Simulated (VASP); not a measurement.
# Ga16As16H (a cell with a defect) in VASP: notebook

Ga16As16H (a cell with a defect) is run at these levels: PBE; tasks: single point.

Program: VASP 6.6.1. These are calculated values, not measurements. Logs are shortened: lines on timing, memory, paths and dates and some standing lists are left out, and cuts for length are marked.

## Step 1: The cell of the first run

The cell holds a defect, 33 atoms: a = 9.812 Å, b = 9.812 Å, c = 9.812 Å, α = 109.47°, β = 109.47°, γ = 109.47°.

## Step 2: Single point, PBE

Contents of INCAR:

```
SYSTEM = Ga16As16H
  PREC = Accurate
  ENCUT = 400
  EDIFF = 1E-6
  ISMEAR = -1
  SIGMA = 0.01
  LREAL = Auto
  LASPH = .TRUE.
  NELM = 120
  ALGO = Normal
  ISIF = 2
  LWAVE = .FALSE.
  LCHARG = .TRUE.
  GGA = PE
  LELF = .TRUE.
  LVHAR = .TRUE.
  NELECT = 288.0
  NBANDS = 166
  GGA_COMPAT = .FALSE.
```

Contents of KPOINTS:

```
Automatic mesh
0
Gamma
  1 1 1
  0.25 0.25 0.25
```

Contents of POSCAR:

```
Ga16As16H
1.0
   -5.6649742000      5.6649742000     -5.6649742000
    5.6649742000      5.6649742000      5.6649742000
    5.6649742000     -5.6649742000     -5.6649742000
Ga As H
16 16 1
Direct
    0.0016941556      0.0042190362      0.0064097766
   -0.0020861963      0.2518423791      0.7524028333
   -0.0015365357      0.5025919576      0.5047699665
    0.0022357955      0.7540157347      0.2545521874
    0.2388034466     -0.0096660723      0.7451425780
    0.2460053175      0.2518797274      0.5043514804
    0.2520639470      0.5058827295      0.2605317242
    0.2481202527      0.7565533326      0.0064825512
    0.5001038973      0.0042644736      0.5080552355
    0.5000935504      0.2518074295      0.2675703679
    0.5001081953      0.5590152068      0.0065867803
    0.5000997243      0.7565426577      0.7544298960
    0.7520993772      0.0085490254      0.2584832514
    0.7613662605      0.2516480768      0.0064297257
    0.7541382646      0.5060130539      0.7584746893
    0.7481253025      0.7538990614      0.5086002731
   -0.0010135335      0.0041305509      0.7561261849
   -0.0003970364      0.2553713836      0.5060303290
    0.0012173221      0.5052589756      0.2572189398
    0.0006153399      0.7558725755      0.0065157292
    0.2498486002      0.0042252825      0.5053830046
    0.2492477009      0.2543846213      0.2567213454
    0.2424585640      0.5045694098      0.0064407210
    0.2477561183      0.7485654481      0.7541081443
    0.5001114721      0.0011097209      0.2587744515
    0.5000768493      0.2128304539      0.0062816141
    0.5000375024      0.5046034123      0.7489620841
    0.5000863580      0.7558317327      0.5068928356
    0.7524121925      0.0009486030      0.0064634597
    0.7503310561      0.2545156564      0.7556314778
    0.7509311438      0.5052164950      0.5075983852
    0.7577347253      0.7622253466      0.2641378191
    0.5002960638      0.3695824983      0.0060188074
```

Potentials or basis: VASP PAW PBE potentials, release 64 (Ga_d, As, H).

Command:

```bash
> cat potpaw_PBE.64/Ga_d/POTCAR potpaw_PBE.64/As/POTCAR potpaw_PBE.64/H/POTCAR > POTCAR
> mpirun -np 1 vasp_std > vasp.out
```

OUTCAR:

```text
SYSTEM = Ga16As16H
   PREC = Accurate
   ENCUT = 400
   EDIFF = 1E-6
   ISMEAR = -1
   LREAL = Auto
   LASPH = .TRUE.
   NELM = 120
   ISIF = 2
   GGA = PE
   NELECT = 288.0

 ion  position               nearest neighbor table
   1  0.002  0.004  0.006-  20 2.43  29 2.44  22 2.45  17 2.45
   2  0.998  0.252  0.752-  18 2.43  17 2.45  30 2.45  23 2.46
   3  0.998  0.503  0.505-  18 2.43  24 2.44  31 2.45  19 2.45
   4  0.002  0.754  0.255-  20 2.43  19 2.45  21 2.45  32 2.46
   5  0.239  0.990  0.745-  24 2.43  21 2.44  17 2.44  26 2.46
   6  0.246  0.252  0.504-  18 2.43  21 2.45  22 2.45  27 2.46
[... 24 lines left out ...]
  31  0.751  0.505  0.508-  10 2.44  16 2.45   3 2.45  15 2.45
  32  0.758  0.762  0.264-  11 2.40  13 2.45   4 2.46  16 2.46
  33  0.500  0.370  0.006-  26 1.54  11 1.86

  LATTYP: Found a body centered cubic cell.
 ALAT       =    11.3299484000

  Lattice vectors:

 A1 = (  -5.6649742000,   5.6649742000,  -5.6649742000)
 A2 = (   5.6649742000,   5.6649742000,   5.6649742000)
 A3 = (   5.6649742000,  -5.6649742000,  -5.6649742000)

Analysis of symmetry for initial positions (statically):
=====================================================================
 Subroutine PRICEL returns:
 Original cell was already a primitive cell.

 Routine SETGRP: Setting up the symmetry group for a
 body centered cubic supercell.

 Subroutine GETGRP returns: Found  1 space group operations
 (whereof  1 operations were pure point group operations)
 out of a pool of 48 trial point group operations.

The static configuration has the point symmetry C_1 .

Analysis of symmetry for dynamics (positions and initial velocities):
=====================================================================
 Subroutine PRICEL returns:
 Original cell was already a primitive cell.

 Routine SETGRP: Setting up the symmetry group for a
 body centered cubic supercell.

 Subroutine GETGRP returns: Found  1 space group operations
 (whereof  1 operations were pure point group operations)
 out of a pool of 48 trial point group operations.

The dynamic configuration has the point symmetry C_1 .

 Subroutine INISYM returns: Found  1 space group operations
 (whereof  1 operations are pure point group operations),
 and found     1 'primitive' translations

----------------------------------------------------------------------------------------

                                     Primitive cell

  volume of cell :     727.1999

  direct lattice vectors                    reciprocal lattice vectors
    -5.664974200  5.664974200 -5.664974200     0.000000000  0.088261655 -0.088261655
     5.664974200  5.664974200  5.664974200     0.088261655  0.088261655  0.000000000
     5.664974200 -5.664974200 -5.664974200     0.088261655  0.000000000 -0.088261655

  length of vectors
     9.812023138  9.812023138  9.812023138     0.124820830  0.124820830  0.124820830

  position of ions in fractional coordinates (direct lattice)
     0.001694156  0.004219036  0.006409777
     0.997913804  0.251842379  0.752402833
     0.998463464  0.502591958  0.504769966
     0.002235795  0.754015735  0.254552187
     0.238803447  0.990333928  0.745142578
     0.246005317  0.251879727  0.504351480
[... 25 lines left out ...]
     0.757734725  0.762225347  0.264137819
     0.500296064  0.369582498  0.006018807

  ion indices of the primitive-cell ions
   primitive index   ion index
                 1           1
                 2           2
                 3           3
                 4           4
                 5           5
                 6           6
[... 25 lines left out ...]
                32          32
                33          33

----------------------------------------------------------------------------------------

 KPOINTS: Automatic mesh

Automatic generation of k-mesh.
 Grid dimensions read from file:
 generate k-points for:    1    1    1

 Generating k-lattice:

  Cartesian coordinates                     Fractional coordinates (reciprocal lattice)
     0.000000000  0.088261655 -0.088261655     1.000000000  0.000000000  0.000000000
     0.088261655  0.088261655  0.000000000     0.000000000  1.000000000  0.000000000
     0.088261655  0.000000000 -0.088261655     0.000000000  0.000000000  1.000000000

  Length of vectors
     0.124820830  0.124820830  0.124820830

  Shift w.r.t. Gamma in fractional coordinates (k-lattice)
     0.250000000  0.250000000  0.250000000

 Subroutine IBZKPT returns following result:
 ===========================================

 Found      1 irreducible k-points:

 Following reciprocal coordinates:
            Coordinates               Weight
  0.250000  0.250000  0.250000      2.000000
   k-points           NKPTS =      1   k-points in BZ     NKDIM =      1   number of bands    NBANDS=    166
   number of dos      NEDOS =    301   number of ions     NIONS =     33
   total plane-waves  NPLWV = 262144
   dimension x,y,z NGX =    64 NGY =   64 NGZ =   64
   dimension x,y,z NGXF=   128 NGYF=  128 NGZF=  128
   ions per type =              16  16   1
   NGX,Y,Z   is equivalent  to a cutoff of  10.84, 10.84, 10.84 a.u.
   NGXF,Y,Z  is equivalent  to a cutoff of  21.69, 21.69, 21.69 a.u.
 SYSTEM =  Ga16As16H
   PREC   = accura    normal or accurate (medium, high low for compatibility)
   ISTART =      0    job   : 0-new  1-cont  2-samecut
   ICHARG =      2    charge: 1-file 2-atom 10-const
   ISPIN  =      1    spin polarized calculation?
   LNONCOLLINEAR =      F non collinear calculations
   LSORBIT =      F    spin-orbit coupling
   LASPH  =      T    aspherical Exc in radial PAW
   ENCUT  =  400.0 eV  29.40 Ry    5.42 a.u.  16.00 16.00 16.00*2*pi/ulx,y,z
   NELM   =    120;   NELMIN=  2; NELMDL= -5     # of ELM steps
   EDIFF  = 0.1E-05   stopping-criterion for ELM
   LREAL  =      T    real-space projection
   EDIFFG = 0.1E-04   stopping-criterion for IOM
   NSW    =      0    number of steps for IOM
   IBRION =     -1    ionic relax: 0-MD 1-quasi-New 2-CG
   NFREE  =      0    steps in history (QN), initial steepest desc. (CG)
   ISIF   =      2    stress and relaxation
   ISYM   =      2    0-nonsym 1-usesym 2-fastsym
   POTIM  = 0.5000    time-step for ionic-motion
   TEBEG  =    0.0;   TEEND  =   0.0 temperature during run
   PSTRESS=    0.0 pullay stress
   NELECT =     288.0000    total number of electrons
   NUPDOWN=      -1.0000    fix difference up-down
   EMIN   =  10.00;   EMAX   =-10.00  energy-range for DOS
   EFERMI =   0.00;   METHOD = LEGACY
   ISMEAR =    -1;   SIGMA  =   0.01  broadening in eV -4-tet -1-fermi 0-gaus
   EFERMI_NEDOS =   21; number of points for ismear=-14 and -15
   IALGO  =     38    algorithm
   IMIX   =      4    mixing-type and parameters
     AMIX     =   0.40;   BMIX     =  1.00
     AMIX_MAG =   1.60;   BMIX_MAG =  1.00
  volume/ion in A,a.u.               =      22.04       148.71
  Fermi-wavevector in a.u.,A,eV,Ry     =   1.202230  2.271886 19.665290  1.445358
  Thomas-Fermi vector in A             =   2.338018
   LORBIT       =      0    0 simple, 1 ext, 2 COOP (PROOUT), +10 PAW based schemes
   GGA     = PE    functional components
   LHFCALC =     F    Hartree Fock is set to
   AEXX    =    0.0000 exact exchange contribution
   IVDW    =     0    specifies the selected vdW correction
   LEPSILON=     F    determine dielectric tensor
   LRPA    =     F    only Hartree local field effects (RPA)
 non-spin polarized calculation
  energy-cutoff  :      400.00
  volume of cell :      727.20
 maximum number of plane-waves:     13172
 NGX is ok and might be reduce to    64
   NGX = 31   NGY = 31   NGZ = 31

 number of electron     288.0000004 magnetization

 Free energy of the ion-electron system (eV)
  ---------------------------------------------------
  ext. energy  EPLUGINS =         0.00000000
  ---------------------------------------------------
  free energy    TOTEN  =      -135.96234903 eV

  energy without entropy =     -135.96234903  energy(sigma->0) =     -135.96234903

 E-fermi :   3.5898     XC(G=0):  -9.5177

 val. band max:        3.2821121427   @ k =   0.2500   0.2500   0.2500
 cond. band min:       4.9691044156   @ k =   0.2500   0.2500   0.2500
 fundamental gap:      1.6869922730
 Fermi energy:         3.5898452118

 k-point     1 :       0.2500    0.2500    0.2500
  band No.  band energies     occupation
      1     -11.4237      2.00000
      2     -11.3041      2.00000
      3     -11.3040      2.00000
      4     -11.2424      2.00000
      5     -11.2422      2.00000
      6     -10.9951      2.00000
[... 148 lines left out ...]
    155       6.0989      0.00000
    156       6.1112      0.00000
 [bands above 156 left out]

------------------------ aborting loop because EDIFF is reached ----------------------------------------

  FORCE on cell =-STRESS in cart. coord.  units (eV):
  Direction    XX          YY          ZZ          XY          YZ          ZX
  --------------------------------------------------------------------------------------
  -------------------------------------------------------------------------------------
  Total       10.8865094     10.8180909     10.8212308      1.1899230      1.1764507      1.1973723
  in kB       23.9853155     23.8345749     23.8414926      2.6216556      2.5919732      2.6380681
  external PRESSURE =      23.8871277 kB  Pullay stress =       0.0000000 kB

 VOLUME and BASIS-vectors are now :
 -----------------------------------------------------------------------------
  energy-cutoff  :      400.00
  volume of cell :      727.20
      direct lattice vectors                 reciprocal lattice vectors
    -5.664974200  5.664974200 -5.664974200     0.000000000  0.088261655 -0.088261655
     5.664974200  5.664974200  5.664974200     0.088261655  0.088261655  0.000000000
     5.664974200 -5.664974200 -5.664974200     0.088261655  0.000000000 -0.088261655

 POSITION                                       TOTAL-FORCE (eV/Angst)
 -----------------------------------------------------------------------------------
      0.05061     -0.00281     -0.02201        -0.004610      0.001404     -0.001072
      0.03587      2.81749     -8.48882        -0.004464      0.000215      0.000552
      0.05041      5.64393     -5.66861        -0.004611     -0.001366      0.001800
      5.70085      2.84211      2.81678        -0.004355      0.001105     -0.000654
      8.47861      2.74182      0.03619        -0.001076      0.003403      0.003542
      2.89042     -0.03663     -2.82386        -0.001543     -0.000238     -0.000078
[... 25 lines left out ...]
      1.52177      7.11420     -1.47089        -0.001298     -0.007589      0.001777
     -0.70639      4.89374     -0.77459         0.036057      0.040006      0.040803
 -----------------------------------------------------------------------------------
    total drift:                                0.097865     -0.031549     -0.024356

  FREE ENERGIE OF THE ION-ELECTRON SYSTEM (eV)
  ---------------------------------------------------
  free  energy   TOTEN  =      -135.9623490261 eV

  energy  without entropy=     -135.9623490261  energy(sigma->0) =     -135.96234903
```

Wall time 9.4 min (1 thread of Intel Xeon 8259CL, shared host); peak memory 0.56 GiB.

Results:

```
Free energy   : -135.9623 eV
Largest force : 0.076 eV/Å
```

Forces on the atoms (eV/Å):
```
Ga  -0.005  0.001 -0.001
Ga  -0.004  0.000  0.001
Ga  -0.005 -0.001  0.002
Ga  -0.004  0.001 -0.001
Ga  -0.001  0.003  0.004
Ga  -0.002  0.000  0.000
Ga  -0.004  0.001  0.003
Ga   0.000  0.003  0.001
Ga  -0.001  0.001  0.000
Ga  -0.001  0.001  0.001
Ga  -0.006 -0.003 -0.003
Ga  -0.002  0.002  0.002
Ga   0.000  0.001  0.003
Ga  -0.001  0.003  0.003
Ga  -0.002  0.000  0.000
Ga  -0.003  0.002  0.000
As   0.011 -0.001 -0.003
As   0.006  0.003 -0.001
As   0.011 -0.006 -0.001
As   0.007 -0.001  0.006
As   0.002 -0.002 -0.002
As   0.007  0.003 -0.002
As   0.001  0.001 -0.010
As   0.005 -0.004 -0.009
As  -0.013  0.004  0.006
As  -0.046 -0.042 -0.044
As  -0.006  0.011  0.007
As   0.009  0.003  0.003
As   0.001 -0.010 -0.006
As   0.003 -0.004 -0.004
As   0.007  0.000  0.004
As  -0.001 -0.008  0.002
H    0.036  0.040  0.041
```

Levels at points of the mesh, in eV from the Fermi level:
```tsv
k point	band 140	band 141	band 142	band 143	band 144	band 145	band 146	band 147	band 148	band 149
(0.25, 0.25, 0.25)	-0.35	-0.35	-0.32	-0.31	-0.31	1.38	1.66	1.80	1.80	1.90
```

Caveat: the k points lie up to 0.78 Å⁻¹ apart; the cell carries a net charge on a neutralising background, which shifts energy and pressure; the cell is charged against a uniform background, so pressure and absolute levels hang on convention.

## Step 3: Single point, PBE

Contents of INCAR:

```
PREC = Accurate
ENCUT = 400
EDIFF = 1E-6
ISMEAR = -1
SIGMA = 0.01
LREAL = Auto
LASPH = T
NELM = 120
ALGO = Normal
ISIF = 2
LWAVE = F
LCHARG = F
GGA = PE
NBANDS = 166
NELECT = 288.0
GGA_COMPAT = F
```

KPOINTS is that of step 2.

Contents of POSCAR:

```
Ga16As16H
1.0
   -5.6649742000      5.6649742000     -5.6649742000
    5.6649742000      5.6649742000      5.6649742000
    5.6649742000     -5.6649742000     -5.6649742000
Ga As H
16 16 1
Direct
   -0.0012702617      0.0058530717      0.0020399916
   -0.0018383138      0.2534624076      0.7512909768
    0.0018136005      0.5074708019      0.5037071484
    0.0025159867      0.7556655774      0.2535104220
    0.2461881468      0.0054054086      0.7512053629
    0.2390457489      0.2463503717      0.4897433602
    0.2481465847      0.5075317024      0.2558205826
    0.2522813784      0.7616280936      0.0052711626
    0.5003246970      0.0091646490      0.5036487192
    0.5002998072      0.2554807752      0.2559098151
    0.5003552355      0.5074528848      0.0585566656
    0.5002517929      0.7687830246      0.7509163060
    0.7483334169      0.0097223744      0.2533152755
    0.7543907261      0.2594476070      0.0053398301
    0.7615403615      0.5075506787      0.7512298997
    0.7523319347      0.7595768044      0.5078616245
   -0.0001944404      0.0070622563      0.7547840200
   -0.0007979736      0.2572340047      0.5035963800
    0.0006857048      0.5075458243      0.2553295830
    0.0014561408      0.7583499674      0.0047634815
    0.2501130544      0.0065851138      0.5036387456
    0.2479939803      0.2552705359      0.2479902733
    0.2427654481      0.5075552683      0.0039302032
    0.2494799535      0.7577951547      0.7537781019
    0.5002816253      0.0079870620      0.2552309947
    0.5003080155      0.2498773957      0.0039216419
    0.5002912458      0.5075760981      0.7122382835
    0.5002647673      0.7598249079      0.5002147230
    0.7510991842      0.0085255463      0.0045529775
    0.7505537271      0.2566978151      0.7538865755
    0.7525114589      0.5075521791      0.5004488811
    0.7578766202      0.7651411722      0.2614371130
    0.4998350213      0.5069826267     -0.1312111889
```

Potentials or basis: VASP PAW PBE potentials, release 64 (Ga_d, As, H).

Command:

```bash
> cat potpaw_PBE.64/Ga_d/POTCAR potpaw_PBE.64/As/POTCAR potpaw_PBE.64/H/POTCAR > POTCAR
> mpirun -np 1 vasp_std > vasp.out
```

Run time: 8.9 min. Hardware: 1 thread of Intel Xeon 8259CL, shared host; peak memory 0.55 GiB.

It converged, with:

```
Free energy   : -135.9631 eV
Largest force : 0.057 eV/Å
```

Forces on the atoms (eV/Å):
```
Ga  -0.001 -0.001  0.003
Ga  -0.003  0.000 -0.001
Ga  -0.002  0.001  0.000
Ga  -0.003  0.000  0.000
Ga  -0.002 -0.002  0.000
Ga   0.001 -0.001 -0.006
Ga  -0.001 -0.001 -0.002
Ga  -0.003 -0.003 -0.001
Ga   0.000  0.000  0.002
Ga   0.001  0.000 -0.001
Ga  -0.009  0.011  0.012
Ga   0.000 -0.005 -0.007
Ga  -0.004 -0.003 -0.002
Ga  -0.003  0.000 -0.003
Ga  -0.002 -0.002  0.000
Ga  -0.002 -0.002 -0.002
As   0.007  0.004 -0.003
As   0.007  0.000  0.002
As   0.007 -0.001  0.005
As   0.004  0.003  0.000
As   0.004  0.001  0.003
As   0.001  0.008  0.004
As   0.003  0.005  0.002
As   0.007  0.000  0.003
As   0.006 -0.001  0.000
As  -0.003 -0.010 -0.009
As  -0.040  0.028  0.030
As  -0.018 -0.012 -0.013
As   0.011 -0.001  0.003
As   0.005  0.003  0.003
As   0.002  0.008  0.002
As   0.004  0.003  0.001
H    0.028 -0.028 -0.028
```

Levels at points of the mesh, in eV from the Fermi level:
```csv
k point,band 141,band 142,band 143,band 144,band 145,band 146,band 147,band 148
"(0.25, 0.25, 0.25)",-0.35,-0.33,-0.32,-0.32,1.37,1.65,1.79,1.79
```

Caveat: the k points lie up to 0.78 Å⁻¹ apart; the cell carries a net charge on a neutralising background, which shifts energy and pressure; the cell is charged against a uniform background, so pressure and absolute levels hang on convention.
